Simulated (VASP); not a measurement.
# Mn (Im-3m) in VASP: a series of runs

Mn is run at these levels: r2SCAN; tasks: single point.

All numbers are computed with VASP 6.6.1; they aren't measurements. Logs are shortened: lines on timing, memory, paths and dates and some standing lists are left out, and cuts for length are marked.

### 1 The cell of the first run

The structure is cubic, space group Im-3m (No. 229). The conventional cell has a = 2.737 Å, b = 2.737 Å, c = 2.737 Å, α = 90.00°, β = 90.00°, γ = 90.00°. Within 3.1 Å of Mn (site symmetry m-3m) lie 14 Mn at 2.37 to 2.74 Å.

### 2 Single point, r2SCAN

POSCAR

```
Mn
1.0
   -1.3683068635      1.3683068635      1.3683068635
    1.3683068635     -1.3683068635      1.3683068635
    1.3683068635      1.3683068635     -1.3683068635
Mn
1
Direct
    0.0000000000      0.0000000000      0.0000000000
```

INCAR.step1

```
ALGO     = Normal         # electronic algorithm
EDIFF    = 1E-4           # SCF threshold, eV
ENCUT    = 520            # plane-wave cutoff, eV
GGA      = PE             # functional
ISMEAR   = -1             # smearing method
LASPH    = True           # aspherical terms in the spheres
LCHARG   = False          # write CHGCAR
LREAL    = False          # projectors in reciprocal space
LWAVE    = True           # write WAVECAR
NBANDS   = 12             # bands
NELM     = 60             # most SCF steps
PREC     = Accurate       # precision mode
SIGMA    = 0.1            # smearing width, eV
```

INCAR.step2

```
ALGO     = Normal         # electronic algorithm
EDIFF    = 1E-6           # SCF threshold, eV
ENCUT    = 520            # plane-wave cutoff, eV
ISIF     = 2              # what is computed and relaxed
ISMEAR   = -1             # smearing method
ISTART   = 1            
LASPH    = True           # aspherical terms in the spheres
LCHARG   = False          # write CHGCAR
LMIXTAU  = True         
LREAL    = False          # projectors in reciprocal space
LWAVE    = False          # write WAVECAR
METAGGA  = R2SCAN         # meta-GGA
NBANDS   = 12             # bands
NELM     = 60             # most SCF steps
PREC     = Accurate       # precision mode
SIGMA    = 0.1            # smearing width, eV
```

KPOINTS

```
k-points
0
Gamma
  17 17 17
```

Potentials or basis: VASP PAW PBE potentials, release 64 (Mn_pv).

On the command line:

```
cat potpaw_PBE.64/Mn_pv/POTCAR > POTCAR
cp INCAR.step1 INCAR
mpirun -np 1 vasp_std > vasp.out
cp INCAR.step2 INCAR
mpirun -np 1 vasp_std > vasp.out
```

OUTCAR:

```text
EDIFF = 1E-6
   ENCUT = 520
   ISIF = 2
   ISMEAR = -1
   ISTART = 1
   LASPH = True
   LREAL = False
   METAGGA = R2SCAN
   NELM = 60
   PREC = Accurate

 ion  position               nearest neighbor table
   1  0.000  0.000  0.000-

  LATTYP: Found a body centered cubic cell.
 ALAT       =     2.7366137270

  Lattice vectors:

 A1 = (  -1.3683068635,   1.3683068635,   1.3683068635)
 A2 = (   1.3683068635,  -1.3683068635,   1.3683068635)
 A3 = (   1.3683068635,   1.3683068635,  -1.3683068635)

Analysis of symmetry for initial positions (statically):
=====================================================================
 Subroutine PRICEL returns:
 Original cell was already a primitive cell.

 Routine SETGRP: Setting up the symmetry group for a
 body centered cubic supercell.

 Subroutine GETGRP returns: Found 48 space group operations
 (whereof 48 operations were pure point group operations)
 out of a pool of 48 trial point group operations.

The static configuration has the point symmetry O_h .

Analysis of symmetry for dynamics (positions and initial velocities):
=====================================================================
 Subroutine PRICEL returns:
 Original cell was already a primitive cell.

 Routine SETGRP: Setting up the symmetry group for a
 body centered cubic supercell.

 Subroutine GETGRP returns: Found 48 space group operations
 (whereof 48 operations were pure point group operations)
 out of a pool of 48 trial point group operations.

The dynamic configuration has the point symmetry O_h .

 Subroutine INISYM returns: Found 48 space group operations
 (whereof 48 operations are pure point group operations),
 and found     1 'primitive' translations

----------------------------------------------------------------------------------------

                                     Primitive cell

  volume of cell :      10.2473

  direct lattice vectors                    reciprocal lattice vectors
    -1.368306863  1.368306863  1.368306863     0.000000000  0.365415108  0.365415108
     1.368306863 -1.368306863  1.368306863     0.365415108  0.000000000  0.365415108
     1.368306863  1.368306863 -1.368306863     0.365415108  0.365415108  0.000000000

  length of vectors
     2.369977008  2.369977008  2.369977008     0.516775001  0.516775001  0.516775001

  position of ions in fractional coordinates (direct lattice)
[... 83 lines left out ...]
   ISIF   =      2    stress and relaxation
   ISYM   =      2    0-nonsym 1-usesym 2-fastsym
   POTIM  = 0.5000    time-step for ionic-motion
   TEBEG  =    0.0;   TEEND  =   0.0 temperature during run
   PSTRESS=    0.0 pullay stress
   NELECT =      13.0000    total number of electrons
   NUPDOWN=      -1.0000    fix difference up-down
   EMIN   =  10.00;   EMAX   =-10.00  energy-range for DOS
   EFERMI =   0.00;   METHOD = LEGACY
   ISMEAR =    -1;   SIGMA  =   0.10  broadening in eV -4-tet -1-fermi 0-gaus
   EFERMI_NEDOS =   21; number of points for ismear=-14 and -15
   IALGO  =     38    algorithm
   IMIX   =      4    mixing-type and parameters
     AMIX     =   0.40;   BMIX     =  1.00
     AMIX_MAG =   1.60;   BMIX_MAG =  1.00
  volume/ion in A,a.u.               =      10.25        69.15
  Fermi-wavevector in a.u.,A,eV,Ry     =   1.772226  3.349022 42.732976  3.140785
  Thomas-Fermi vector in A             =   2.838660
   LORBIT       =      0    0 simple, 1 ext, 2 COOP (PROOUT), +10 PAW based schemes
   METAGGA = R2SCAN    functional components
   LHFCALC =     F    Hartree Fock is set to
   AEXX    =    0.0000 exact exchange contribution
   IVDW    =     0    specifies the selected vdW correction
   LEPSILON=     F    determine dielectric tensor
   LRPA    =     F    only Hartree local field effects (RPA)
 non-spin polarized calculation
  energy-cutoff  :      520.00
  volume of cell :       10.25
 maximum number of plane-waves:       285
 NGX is ok and might be reduce to    18
   NGX =  9   NGY =  9   NGZ =  9

 number of electron      12.9999981 magnetization

 Free energy of the ion-electron system (eV)
  ---------------------------------------------------
  ext. energy  EPLUGINS =         0.00000000
  ---------------------------------------------------
  free energy    TOTEN  =       -14.24869968 eV

  energy without entropy =      -14.18958857  energy(sigma->0) =      -14.21914412

 E-fermi :  11.4979     XC(G=0): -15.7418

 val. band max:       11.4932843715   @ k =   0.1176   0.1176   0.0000
 cond. band min:      11.5017812860   @ k =   0.2353   0.1176   0.0000
 fundamental gap:      0.0084969144
 Fermi energy:        11.4979401709

 k-point     1 :       0.0000    0.0000    0.0000
  band No.  band energies     occupation
      1     -38.3352      2.00000
      2     -38.3351      2.00000
      3     -38.3351      2.00000
      4       2.0207      2.00000
      5       9.6137      2.00000
      6       9.6139      2.00000
      7       9.6139      2.00000
      8      12.0035      0.01266
      9      12.0035      0.01266
     10      36.3934      0.00000
     11      36.3936      0.00000
     12      36.3936      0.00000
[... 331 lines left out ...]
 k-point    24 :       0.1765    0.1765    0.0000
  band No.  band energies     occupation
      1     -38.9254      2.00000
      2     -38.5267      2.00000
      3     -38.3947      2.00000
      4       5.6450      2.00000
      5       8.6380      2.00000
      6       8.7917      2.00000
      7      11.4246      1.35100
      8      12.2162      0.00152
      9      12.6104      0.00003
     10      28.9175      0.00000
     11      30.1535      0.00000
     12      36.5381      0.00000

 [... further k-points ...]

------------------------ aborting loop because EDIFF is reached ----------------------------------------

  FORCE on cell =-STRESS in cart. coord.  units (eV):
  Direction    XX          YY          ZZ          XY          YZ          ZX
  --------------------------------------------------------------------------------------
  -------------------------------------------------------------------------------------
  Total        0.5505411      0.5505411      0.5505411     -0.0000000      0.0000000      0.0000000
  in kB       86.0775277     86.0775277     86.0775277     -0.0000000      0.0000000      0.0000000
  external PRESSURE =      86.0775277 kB  Pullay stress =       0.0000000 kB

 VOLUME and BASIS-vectors are now :
 -----------------------------------------------------------------------------
  energy-cutoff  :      520.00
  volume of cell :       10.25
      direct lattice vectors                 reciprocal lattice vectors
    -1.368306863  1.368306863  1.368306863     0.000000000  0.365415108  0.365415108
     1.368306863 -1.368306863  1.368306863     0.365415108  0.000000000  0.365415108
     1.368306863  1.368306863 -1.368306863     0.365415108  0.365415108  0.000000000

 POSITION                                       TOTAL-FORCE (eV/Angst)
 -----------------------------------------------------------------------------------
      0.00000      0.00000      0.00000         0.000000      0.000000      0.000000
 -----------------------------------------------------------------------------------
    total drift:                                0.000000      0.000000      0.000000

  FREE ENERGIE OF THE ION-ELECTRON SYSTEM (eV)
  ---------------------------------------------------
  free  energy   TOTEN  =       -14.2486996762 eV

  energy  without entropy=      -14.1895885654  energy(sigma->0) =      -14.21914412
```

OSZICAR.step1:

```text
N       E                     dE             d eps       ncg     rms          rms(c)
DAV:   1     0.787257769874E+02    0.78726E+02   -0.77582E+03  3992   0.141E+03
DAV:   2    -0.908220100413E+01   -0.87808E+02   -0.84292E+02  4064   0.318E+02
DAV:   3    -0.104486956231E+02   -0.13665E+01   -0.13612E+01  4344   0.462E+01
DAV:   4    -0.104567561817E+02   -0.80606E-02   -0.80601E-02  4276   0.342E+00
DAV:   5    -0.104568502196E+02   -0.94038E-04   -0.94038E-04  4340   0.369E-01    0.142E+01
DAV:   6    -0.889177487748E+01    0.15651E+01   -0.40105E+00  4052   0.408E+01    0.148E+00
DAV:   7    -0.885955243029E+01    0.32222E-01   -0.10277E-01  4152   0.582E+00    0.900E-01
DAV:   8    -0.884831066226E+01    0.11242E-01   -0.32132E-03  4468   0.955E-01    0.165E-01
DAV:   9    -0.884815241326E+01    0.15825E-03   -0.86601E-04  4100   0.531E-01    0.305E-02
DAV:  10    -0.884814608975E+01    0.63235E-05   -0.80264E-06  2048   0.389E-02
   1 F= -.88481461E+01 E0= -.88157966E+01  d E =-.646990E-01
```

Run time: 61 s. Hardware: 1 thread of Intel Xeon 6975P-C, shared host; peak memory 0.14 GiB.

Results:

```yaml
Free_energy: -14.2487 eV
Pressure: 8.6 GPa
```

Caveat: the PAW data sets were made with another functional, which shifts forces and pressure a little; the run has no spin polarisation.

### 3 Single point, r2SCAN

This run uses another cell than the first one, of 10.57 Å³/atom, 1.032 times its volume.

POSCAR

```
Mn
1.0
   -1.3825610859      1.3825610859      1.3825610859
    1.3825610859     -1.3825610859      1.3825610859
    1.3825610859      1.3825610859     -1.3825610859
Mn
1
Direct
    0.0000000000      0.0000000000      0.0000000000
```

INCAR.step1 is that of step 2.

INCAR.step2, as its differences from that of step 2:

```diff
@@ -1,3 +1,3 @@
 ALGO     = Normal         # electronic algorithm
-EDIFF    = 1E-6           # SCF threshold, eV
+EDIFF    = 1E-7           # SCF threshold, eV
 ENCUT    = 520            # plane-wave cutoff, eV
@@ -7,5 +7,7 @@
 LASPH    = True           # aspherical terms in the spheres
-LCHARG   = False          # write CHGCAR
+LCHARG   = True           # write CHGCAR
+LELF     = True           # ELF
 LMIXTAU  = True         
 LREAL    = False          # projectors in reciprocal space
+LVHAR    = True         
 LWAVE    = False          # write WAVECAR
```

KPOINTS is that of step 2.

Potentials or basis: VASP PAW PBE potentials, release 64 (Mn_pv).

On the command line:

```
cat potpaw_PBE.64/Mn_pv/POTCAR > POTCAR
cp INCAR.step1 INCAR
mpirun -np 1 vasp_std > vasp.out
cp INCAR.step2 INCAR
mpirun -np 1 vasp_std > vasp.out
```

It took 81 s on 1 thread of Intel Xeon 6975P-C, shared host; peak memory 0.14 GiB.

The run converged. Its results:

- Free energy: -14.2561 eV
- Pressure: -1.3 GPa

Levels at points of the mesh, in eV from the Fermi level:
```
           k point  band 2  band 3  band 4  band 5  band 6  band 7  band 8  band 9  band 10  band 11
(0.00, 0.00, 0.00)  -49.84  -49.84   -9.32   -1.81   -1.81   -1.81    0.50    0.50    24.65    24.65
```

Caveat: the PAW data sets were made with another functional, which shifts forces and pressure a little; the run has no spin polarisation.

### 4 Single point, r2SCAN

This run uses another cell than the first one, of 10.57 Å³/atom, 1.032 times its volume.

POSCAR is that of step 3.

INCAR.step1

```
SYSTEM = Mn
PREC     = Accurate       ! precision mode
ENCUT    = 520            ! plane-wave cutoff, eV
ISMEAR   = -1             ! smearing method
SIGMA    = 0.1            ! smearing width, eV
LREAL    = .FALSE.        ! projectors in reciprocal space
LASPH    = .TRUE.         ! aspherical terms in the spheres
NELM     = 60             ! most SCF steps
NBANDS   = 12             ! bands
GGA      = PE             ! functional
ALGO     = Normal         ! electronic algorithm
EDIFF    = 1E-4           ! SCF threshold, eV
LWAVE    = .TRUE.         ! write WAVECAR
LCHARG   = .FALSE.        ! write CHGCAR
```

INCAR.step2

```
SYSTEM = Mn
PREC     = Accurate       ! precision mode
ENCUT    = 520            ! plane-wave cutoff, eV
EDIFF    = 1E-6           ! SCF threshold, eV
ISMEAR   = -1             ! smearing method
SIGMA    = 0.1            ! smearing width, eV
LREAL    = .FALSE.        ! projectors in reciprocal space
LASPH    = .TRUE.         ! aspherical terms in the spheres
NELM     = 60             ! most SCF steps
ALGO     = Normal         ! electronic algorithm
ISIF     = 2              ! what is computed and relaxed
LWAVE    = .FALSE.        ! write WAVECAR
LCHARG   = .TRUE.         ! write CHGCAR
METAGGA  = R2SCAN         ! meta-GGA
LMIXTAU  = .TRUE.       
LELF     = .TRUE.         ! ELF
LVHAR    = .TRUE.       
NBANDS   = 12             ! bands
ISTART   = 1
```

KPOINTS

```
regular mesh
0
G
  17 17 17
  0 0 0
```

On the command line:

```
cat potpaw_PBE.64/Mn_pv/POTCAR > POTCAR
cp INCAR.step1 INCAR
mpirun -np 1 vasp_std > vasp.out
cp INCAR.step2 INCAR
mpirun -np 1 vasp_std > vasp.out
```

Run time: 61 s. Hardware: 1 thread of Intel Xeon 6975P-C, shared host; peak memory 0.14 GiB.

It converged, with:

```yaml
Free_energy: -14.2561 eV
Pressure: -1.3 GPa
```

Levels at points of the mesh, in eV from the Fermi level:
| k point | band 3 | band 4 | band 5 | band 6 | band 7 | band 8 | band 9 | band 10 |
| --- | --- | --- | --- | --- | --- | --- | --- | --- |
| (0.00, 0.00, 0.00) | -49.84 | -9.32 | -1.81 | -1.81 | -1.81 | 0.50 | 0.50 | 24.65 |

Caveat: the PAW data sets were made with another functional, which shifts forces and pressure a little; the run has no spin polarisation. Spin polarisation is off, so any magnetic state and its effect on volume and gap are missing.
